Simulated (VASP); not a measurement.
Crystal: Sr2SO.

```xyz
4
Lattice="4.0432 0.0000 0.0000 0.0000 4.0432 0.0000 0.0000 0.0000 5.7180" Properties=species:S:1:pos:R:3 pbc="T T T"
Sr    2.0216    2.0216    2.8590
Sr    0.0000    0.0000    0.0000
S     0.0000    0.0000    2.8590
O     2.0216    2.0216    0.0000
```

Program: VASP 6.6.1. Alike in all runs: task single point; potentials or basis VASP PAW PBE potentials, release 64 (Sr_sv, S, O); no spin polarisation; cell as given; k mesh 4 × 4 × 3; cutoff (eV) 520; smearing fermi-dirac 0.05 eV.

Order these runs on this cell by their band gap on the k mesh, lowest first.
A. level PBE-based screened hybrid with 25 % exact exchange; share of exact exchange 0.25; screening parameter 0.20787 1/Å
B. level r2SCAN0; share of exact exchange 0.25
C. level PBE-based screened hybrid with 15 % exact exchange; share of exact exchange 0.15; screening parameter 0.20787 1/Å
D. level PBE-based screened hybrid with 35 % exact exchange; share of exact exchange 0.35; screening parameter 0.20787 1/Å

C (2.90 eV), A (3.39 eV), D (3.90 eV), B (4.44 eV).

A k mesh can miss the band edges.

Cost: 4 timed runs behind this (inputs of 4 atoms) took 28 to 31 min of wall time each, on one MPI rank of various Intel Xeon processors. Of these: r2SCAN0 single point, 31 min. Launch command: `mpirun -np 1 vasp_std > vasp.out`. The hosts were shared with other jobs.
